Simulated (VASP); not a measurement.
**Ge: single point with PBEsol**

The system is Ge.

```
CELL_PARAMETERS angstrom
4.00415 0.00000 0.00000
-2.00207 3.46769 0.00000
0.00000 0.00000 13.14504
ATOMIC_POSITIONS crystal
Ge 0.00000 0.00000 0.40681
Ge 0.00000 0.00000 0.59319
Ge 0.00000 0.00000 0.90681
Ge 0.00000 0.00000 0.09319
Ge 0.33333 0.66667 0.34414
Ge 0.66667 0.33333 0.65586
Ge 0.66667 0.33333 0.84414
Ge 0.33333 0.66667 0.15586
```

This isn't the form of Ge at room conditions, which is diamond.

```yaml
Program: VASP 6.6.1
Task: single point
Functional: PBEsol
Potentials_or_basis: VASP PAW PBE potentials, release 64 (Ge_d)
Cutoff: 500 eV
k_mesh: 6 × 6 × 1
Occupations: gaussian, width 0.1 eV
Spin: no spin polarisation
```

- Pressure: 0.0 GPa
- Largest force: 0.082 eV/Å
- Band gap on the k mesh: 0.04 eV

Forces in eV/Å, atoms in the order of the input:
```
Ge   0.000  0.000  0.082
Ge   0.000  0.000 -0.082
Ge   0.000  0.000  0.082
Ge   0.000  0.000 -0.082
Ge   0.000  0.000 -0.048
Ge   0.000  0.000  0.048
Ge   0.000  0.000 -0.048
Ge   0.000  0.000  0.048
```

Stress tensor (GPa, compression positive):
```
 0.57  0.00  0.00
 0.00  0.57  0.00
 0.00  0.00 -1.00
```

Levels at points of the mesh, in eV from the valence-band top:
| k point | band 52 | band 53 | band 54 | band 55 | band 56 | band 57 | band 58 | band 59 | band 60 | band 61 |
| --- | --- | --- | --- | --- | --- | --- | --- | --- | --- | --- |
| (0.00, 0.00, 0.00) | -0.84 | -0.84 | -0.12 | -0.06 | 0.00 | 0.04 | 0.04 | 0.45 | 0.77 | 2.38 |
| (0.50, 0.00, 0.00) | -2.43 | -2.41 | -2.39 | -1.81 | -1.44 | 0.18 | 0.32 | 0.54 | 1.37 | 1.71 |

It took 2.8 min on 1 thread of Intel(R) Xeon(R) Processor (Emerald Rapids), on a shared host, peak memory 0.29 GiB.

Caveat: the k points lie up to 0.48 Å⁻¹ apart; the PAW data sets were made with another functional, which shifts forces and pressure a little. A k mesh can miss the band edges.
